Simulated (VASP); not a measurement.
# Ir in VASP: further runs

Ir is run at these levels: PBE; tasks: single point.

Program: VASP 6.6.1. These are calculated values, not measurements. Logs are shortened: lines on timing, memory, paths and dates and some standing lists are left out, and cuts for length are marked.

## Step 1: The cell of the first run

The cell holds a slab with vacuum, 15 atoms: a = 5.430 Å, b = 5.430 Å, c = 25.759 Å, α = 90.00°, β = 90.00°, γ = 90.00°.

## Step 2: Single point, PBE (atoms taken out)

Input file INCAR:

```
PREC     = Accurate       # precision mode
ENCUT    = 520            # plane-wave cutoff, eV
EDIFF    = 1E-7           # SCF threshold, eV
ISMEAR   = 0              # smearing method
SIGMA    = 0.1            # smearing width, eV
LREAL    = Auto         
LASPH    = True           # aspherical terms in the spheres
NELM     = 60             # most SCF steps
ALGO     = Normal         # electronic algorithm
ISIF     = 2              # what is computed and relaxed
LWAVE    = False          # write WAVECAR
LCHARG   = True           # write CHGCAR
LDIPOL   = True         
IDIPOL   = 3            
DIPOL    = 0.5 0.5 0.492
GGA      = PE             # functional
LELF     = True           # ELF
LVHAR    = True         
LVACPOTAV= True         
NBANDS   = 80             # bands
```

Input file KPOINTS:

```
regular mesh
0
Gamma
  9 9 1
```

Input file POSCAR:

```
Ir
1.0
    5.4297315600      0.0000000000      0.0000000000
    0.0000000000      5.4297315600      0.0000000000
    0.0000000000      0.0000000000     25.7590998744
Ir
15
Direct
    0.2500000000      0.2500000000      0.3882123230
    0.2500000000      0.7500000000      0.3882123230
    0.7500000000      0.2500000000      0.3882123230
    0.7500000000      0.7500000000      0.3882123230
    0.0000000000      0.0000000000      0.4627374379
    0.0000000000      0.5000000000      0.4627374379
    0.5000000000      0.0000000000      0.4627374379
    0.5000000000      0.5000000000      0.4627374379
    0.2461019664      0.2461019664      0.5387919004
    0.2461019664      0.7538980336      0.5387919004
    0.7538980336      0.2461019664      0.5387919004
    0.7538980336      0.7538980336      0.5387919004
    0.0000000000      0.5000000000      0.6073373809
    0.5000000000      0.0000000000      0.6073373809
    0.5000000000      0.5000000000      0.6085816126
```

Potentials or basis: VASP PAW PBE potentials, release 64 (Ir).

On the command line:

```console
$ cat potpaw_PBE.64/Ir/POTCAR > POTCAR
$ mpirun -np 1 vasp_std > vasp.out
```

OUTCAR:

```text
PREC = Accurate
   ENCUT = 520
   EDIFF = 1E-7
   ISMEAR = 0
   LREAL = Auto
   LASPH = True
   NELM = 60
   ISIF = 2
   GGA = PE

 ion  position               nearest neighbor table
   1  0.250  0.250  0.388-   5 2.71   6 2.71   7 2.71   8 2.71   2 2.71   3 2.71   2 2.71   3 2.71

   2  0.250  0.750  0.388-   5 2.71   6 2.71   7 2.71   8 2.71   1 2.71   4 2.71   1 2.71   4 2.71

   3  0.750  0.250  0.388-   5 2.71   6 2.71   7 2.71   8 2.71   1 2.71   4 2.71   4 2.71   1 2.71
[... 4 lines left out ...]
                            11 2.72  12 2.72   9 2.72  10 2.72
   6  0.000  0.500  0.463-   1 2.71   2 2.71   3 2.71   4 2.71   5 2.71   8 2.71   5 2.71   8 2.71
                            11 2.74  12 2.74   9 2.74  10 2.74
   7  0.500  0.000  0.463-   1 2.71   2 2.71   3 2.71   4 2.71   5 2.71   8 2.71   8 2.71   5 2.71
                            11 2.74  12 2.74   9 2.74  10 2.74
   8  0.500  0.500  0.463-   1 2.71   2 2.71   3 2.71   4 2.71   6 2.71   7 2.71   7 2.71   6 2.71
                            11 2.76  12 2.76   9 2.76  10 2.76
   9  0.246  0.246  0.539-  13 2.61  14 2.61  15 2.65  11 2.67  10 2.67   5 2.72   7 2.74   6 2.74
                            11 2.76  10 2.76   8 2.76
  10  0.246  0.754  0.539-  13 2.61  14 2.61  15 2.65  12 2.67   9 2.67   5 2.72   7 2.74   6 2.74
                            12 2.76   9 2.76   8 2.76
  11  0.754  0.246  0.539-  13 2.61  14 2.61  15 2.65  12 2.67   9 2.67   5 2.72   7 2.74   6 2.74
                            12 2.76   9 2.76   8 2.76
  12  0.754  0.754  0.539-  13 2.61  14 2.61  15 2.65  11 2.67  10 2.67   5 2.72   7 2.74   6 2.74
                            11 2.76  10 2.76   8 2.76
  13  0.000  0.500  0.607-   9 2.61  10 2.61  11 2.61  12 2.61  15 2.72  15 2.72
  14  0.500  0.000  0.607-   9 2.61  10 2.61  11 2.61  12 2.61  15 2.72  15 2.72
  15  0.500  0.500  0.609-   9 2.65  10 2.65  11 2.65  12 2.65  13 2.72  14 2.72  14 2.72  13 2.72

  LATTYP: Found a simple tetragonal cell.
 ALAT       =     5.4297315600
 C/A-ratio  =     4.7440834947

  Lattice vectors:

 A1 = (   5.4297315600,   0.0000000000,   0.0000000000)
 A2 = (   0.0000000000,   5.4297315600,   0.0000000000)
 A3 = (   0.0000000000,   0.0000000000,  25.7590998744)

Analysis of symmetry for initial positions (statically):
=====================================================================
 Subroutine PRICEL returns:
 Original cell was already a primitive cell.

 Routine SETGRP: Setting up the symmetry group for a
 simple tetragonal supercell.

 Subroutine GETGRP returns: Found  8 space group operations
 (whereof  8 operations were pure point group operations)
 out of a pool of 16 trial point group operations.

The static configuration has the point symmetry C_4v.

Analysis of symmetry for dynamics (positions and initial velocities):
=====================================================================
 Subroutine PRICEL returns:
 Original cell was already a primitive cell.

 Routine SETGRP: Setting up the symmetry group for a
 simple tetragonal supercell.

 Subroutine GETGRP returns: Found  8 space group operations
 (whereof  8 operations were pure point group operations)
 out of a pool of 16 trial point group operations.

The dynamic configuration has the point symmetry C_4v.

 Subroutine INISYM returns: Found  8 space group operations
 (whereof  8 operations are pure point group operations),
 and found     1 'primitive' translations

----------------------------------------------------------------------------------------

                                     Primitive cell

  volume of cell :     759.4294

  direct lattice vectors                    reciprocal lattice vectors
     5.429731560  0.000000000  0.000000000     0.184171167  0.000000000  0.000000000
     0.000000000  5.429731560  0.000000000     0.000000000  0.184171167  0.000000000
     0.000000000  0.000000000 25.759099874     0.000000000  0.000000000  0.038821232

  length of vectors
     5.429731560  5.429731560 25.759099874     0.184171167  0.184171167  0.038821232

  position of ions in fractional coordinates (direct lattice)
     0.250000000  0.250000000  0.388212323
     0.250000000  0.750000000  0.388212323
     0.750000000  0.250000000  0.388212323
     0.750000000  0.750000000  0.388212323
     0.000000000  0.000000000  0.462737438
     0.000000000  0.500000000  0.462737438
     0.500000000  0.000000000  0.462737438
     0.500000000  0.500000000  0.462737438
     0.246101966  0.246101966  0.538791900
[... 58 lines left out ...]
  0.111111  0.111111  0.000000      4.000000
  0.222222  0.111111  0.000000      8.000000
  0.333333  0.111111  0.000000      8.000000
  0.444444  0.111111  0.000000      8.000000
  0.222222  0.222222  0.000000      4.000000
  0.333333  0.222222  0.000000      8.000000
  0.444444  0.222222  0.000000      8.000000
  0.333333  0.333333  0.000000      4.000000
  0.444444  0.333333  0.000000      8.000000
  0.444444  0.444444  0.000000      4.000000
   k-points           NKPTS =     15   k-points in BZ     NKDIM =     15   number of bands    NBANDS=     80
   number of dos      NEDOS =    301   number of ions     NIONS =     15
   total plane-waves  NPLWV = 307200
   dimension x,y,z NGX =    40 NGY =   40 NGZ =  192
   dimension x,y,z NGXF=    80 NGYF=   80 NGZF=  384
   ions per type =              15
   NGX,Y,Z   is equivalent  to a cutoff of  12.25, 12.25, 12.39 a.u.
   NGXF,Y,Z  is equivalent  to a cutoff of  24.49, 24.49, 24.78 a.u.
 SYSTEM =  unknown system
   PREC   = accura    normal or accurate (medium, high low for compatibility)
   ISTART =      0    job   : 0-new  1-cont  2-samecut
   ICHARG =      2    charge: 1-file 2-atom 10-const
   ISPIN  =      1    spin polarized calculation?
   LNONCOLLINEAR =      F non collinear calculations
   LSORBIT =      F    spin-orbit coupling
   LASPH  =      T    aspherical Exc in radial PAW
   ENCUT  =  520.0 eV  38.22 Ry    6.18 a.u.  10.10 10.10 47.89*2*pi/ulx,y,z
   NELM   =     60;   NELMIN=  2; NELMDL= -5     # of ELM steps
   EDIFF  = 0.1E-06   stopping-criterion for ELM
   LREAL  =      T    real-space projection
   EDIFFG = 0.1E-05   stopping-criterion for IOM
   NSW    =      0    number of steps for IOM
   IBRION =     -1    ionic relax: 0-MD 1-quasi-New 2-CG
   NFREE  =      0    steps in history (QN), initial steepest desc. (CG)
   ISIF   =      2    stress and relaxation
   ISYM   =      2    0-nonsym 1-usesym 2-fastsym
   POTIM  = 0.5000    time-step for ionic-motion
   TEBEG  =    0.0;   TEEND  =   0.0 temperature during run
   PSTRESS=    0.0 pullay stress
   NELECT =     135.0000    total number of electrons
   NUPDOWN=      -1.0000    fix difference up-down
   EMIN   =  10.00;   EMAX   =-10.00  energy-range for DOS
   EFERMI =   0.00;   METHOD = LEGACY
   ISMEAR =     0;   SIGMA  =   0.10  broadening in eV -4-tet -1-fermi 0-gaus
   EFERMI_NEDOS =   21; number of points for ismear=-14 and -15
   IALGO  =     38    algorithm
   IMIX   =      4    mixing-type and parameters
     AMIX     =   0.40;   BMIX     =  1.00
     AMIX_MAG =   1.60;   BMIX_MAG =  1.00
  volume/ion in A,a.u.               =      50.63       341.66
  Fermi-wavevector in a.u.,A,eV,Ry     =   0.920500  1.739492 11.528483  0.847320
  Thomas-Fermi vector in A             =   2.045812
   LORBIT       =      0    0 simple, 1 ext, 2 COOP (PROOUT), +10 PAW based schemes
   GGA     = PE    functional components
   LHFCALC =     F    Hartree Fock is set to
   AEXX    =    0.0000 exact exchange contribution
   IVDW    =     0    specifies the selected vdW correction
   LEPSILON=     F    determine dielectric tensor
   LRPA    =     F    only Hartree local field effects (RPA)
 non-spin polarized calculation
 Gauss-broadening in eV      SIGMA  =   0.10
  energy-cutoff  :      520.00
  volume of cell :      759.43
 maximum number of plane-waves:     20490
   NGX = 21   NGY = 21   NGZ = 95

 dipolmoment           0.000000      0.000000      0.734843 electrons x Angstroem

 number of electron     134.9999987 magnetization

 dipolmoment           0.000000      0.000000     -0.045969 electrons x Angstroem

 Free energy of the ion-electron system (eV)
  ---------------------------------------------------
  ext. energy  EPLUGINS =         0.00000000
  ---------------------------------------------------
  free energy    TOTEN  =      -121.45932508 eV

  energy without entropy =     -121.35473850  energy(sigma->0) =     -121.40703179

 E-fermi :  -1.0295     XC(G=0):  -4.7751

 val. band max:       -1.0295460535   @ k =   0.4444   0.1111   0.0000
 cond. band min:      -1.0289796969   @ k =   0.4444   0.2222   0.0000
 fundamental gap:      0.0005663566
 Fermi energy:        -1.0294528470

 k-point     1 :       0.0000    0.0000    0.0000
  band No.  band energies     occupation
      1     -11.0632      2.00000
      2      -9.1643      2.00000
      3      -8.3845      2.00000
      4      -8.3589      2.00000
      5      -8.3501      2.00000
      6      -8.3501      2.00000
[... 1219 lines left out ...]
     78      -0.2481      0.00000
     79      -0.0198      0.00000
 [bands above 79 left out]

------------------------ aborting loop because EDIFF is reached ----------------------------------------

  FORCE on cell =-STRESS in cart. coord.  units (eV):
  Direction    XX          YY          ZZ          XY          YZ          ZX
  --------------------------------------------------------------------------------------
  -------------------------------------------------------------------------------------
  Total       -8.3946432     -8.3946432     -4.9832752      0.0000000      0.0000000      0.0000000
  in kB      -17.7102799    -17.7102799    -10.5132757      0.0000000      0.0000000      0.0000000
  external PRESSURE =     -15.3112785 kB  Pullay stress =       0.0000000 kB

 VOLUME and BASIS-vectors are now :
 -----------------------------------------------------------------------------
  energy-cutoff  :      520.00
  volume of cell :      759.43
      direct lattice vectors                 reciprocal lattice vectors
     5.429731560  0.000000000  0.000000000     0.184171167  0.000000000  0.000000000
     0.000000000  5.429731560  0.000000000     0.000000000  0.184171167  0.000000000
     0.000000000  0.000000000 25.759099874     0.000000000  0.000000000  0.038821232

 POSITION                                       TOTAL-FORCE (eV/Angst)
 -----------------------------------------------------------------------------------
      1.35743      1.35743     10.00000        -0.043581     -0.043581      0.655687
      1.35743      4.07230     10.00000        -0.043581      0.043581      0.655687
      4.07230      1.35743     10.00000         0.043581     -0.043581      0.655687
      4.07230      4.07230     10.00000         0.043581      0.043581      0.655687
      0.00000      0.00000     11.91970         0.000000      0.000000     -0.397326
      0.00000      2.71487     11.91970         0.000000      0.000000     -0.585680
      2.71487      0.00000     11.91970         0.000000     -0.000000     -0.585680
      2.71487      2.71487     11.91970         0.000000     -0.000000     -1.074181
      1.33627      1.33627     13.87879         0.018365      0.018365     -0.013627
      1.33627      4.09346     13.87879         0.018365     -0.018365     -0.013627
      4.09346      1.33627     13.87879        -0.018365      0.018365     -0.013627
      4.09346      4.09346     13.87879        -0.018365     -0.018365     -0.013627
      0.00000      2.71487     15.64446         0.000000      0.000000      0.051719
      2.71487      0.00000     15.64446         0.000000     -0.000000      0.051719
      2.71487      2.71487     15.67651         0.000000     -0.000000     -0.028810
 -----------------------------------------------------------------------------------
    total drift:                               -0.000000     -0.000000      0.008636

  FREE ENERGIE OF THE ION-ELECTRON SYSTEM (eV)
  ---------------------------------------------------
  free  energy   TOTEN  =      -121.4593250752 eV

  energy  without entropy=     -121.3547384976  energy(sigma->0) =     -121.40703179

 vacuum level on the upper side and lower side of the slab         4.227         4.509
```

It took 32 min on 1 thread of AMD EPYC 9R45 (Zen 5), shared host; peak memory 0.93 GiB.

What came out:

```yaml
Free_energy: -121.4593 eV
Largest_force: 1.074 eV/Å
Band_gap_on_the_k_mesh: zero (an odd number of electrons rules out a gap without spin polarisation)
```

Forces on the atoms (eV/Å):
```
Ir  -0.044 -0.044  0.656
Ir  -0.044  0.044  0.656
Ir   0.044 -0.044  0.656
Ir   0.044  0.044  0.656
Ir   0.000  0.000 -0.397
Ir   0.000  0.000 -0.586
Ir   0.000  0.000 -0.586
Ir   0.000  0.000 -1.074
Ir   0.018  0.018 -0.014
Ir   0.018 -0.018 -0.014
Ir  -0.018  0.018 -0.014
Ir  -0.018 -0.018 -0.014
Ir   0.000  0.000  0.052
Ir   0.000  0.000  0.052
Ir   0.000  0.000 -0.029
```

Levels at points of the mesh, in eV from the Fermi level:
```
           k point  band 63  band 64  band 65  band 66  band 67  band 68  band 69  band 70  band 71  band 72
(0.00, 0.00, 0.00)     0.07     0.20     0.20     0.22     0.40     0.46     0.69     0.69     0.72     0.86
```

Caveat: the cell differs from its parent crystal (atoms taken out); spin-orbit coupling is left out, which moves the levels of the heavy elements.

## Step 3: Single point, PBE (atoms taken out, then relaxed in part)

Input file INCAR:

```
ALGO = Normal
DIPOL = 0.5 0.5 0.492
EDIFF = 1E-6
ENCUT = 520
GGA = PE
IDIPOL = 3
ISIF = 2
ISMEAR = 0
LASPH = T
LCHARG = F
LDIPOL = T
LREAL = Auto
LWAVE = F
NBANDS = 80
NELM = 100
PREC = Accurate
SIGMA = 0.1
```

Input file KPOINTS:

```
k-points
0
Gamma
  5 5 1
```

POSCAR is that of step 2.

Potentials or basis: VASP PAW PBE potentials, release 64 (Ir).

On the command line:

```console
$ cat potpaw_PBE.64/Ir/POTCAR > POTCAR
$ mpirun -np 1 vasp_std > vasp.out
```

Wall time 24 min (1 thread of Intel Xeon Platinum 8375C at 2.90GHz (Ice Lake), shared host); peak memory 0.73 GiB.

It converged, with:

```yaml
Free_energy: -121.5426 eV
Largest_force: 0.977 eV/Å
Band_gap_on_the_k_mesh: zero (an odd number of electrons rules out a gap without spin polarisation)
```

Forces on the atoms (eV/Å):
```
Ir  -0.063 -0.063  0.625
Ir  -0.063  0.063  0.625
Ir   0.063 -0.063  0.625
Ir   0.063  0.063  0.625
Ir   0.000  0.000 -0.368
Ir   0.000  0.000 -0.659
Ir   0.000  0.000 -0.659
Ir   0.000  0.000 -0.977
Ir  -0.012 -0.012  0.009
Ir  -0.012  0.012  0.009
Ir   0.012 -0.012  0.009
Ir   0.012  0.012  0.009
Ir   0.000  0.000  0.041
Ir   0.000  0.000  0.041
Ir   0.000  0.000  0.046
```

Levels at points of the mesh, in eV from the Fermi level:
```csv
k point,band 62,band 63,band 64,band 65,band 66,band 67,band 68,band 69,band 70,band 71
"(0.00, 0.00, 0.00)",-0.06,0.10,0.24,0.24,0.25,0.43,0.48,0.73,0.73,0.75
```

Caveat: the cell differs from its parent crystal (atoms taken out, then relaxed in part); spin-orbit coupling is left out, which moves the levels of the heavy elements.
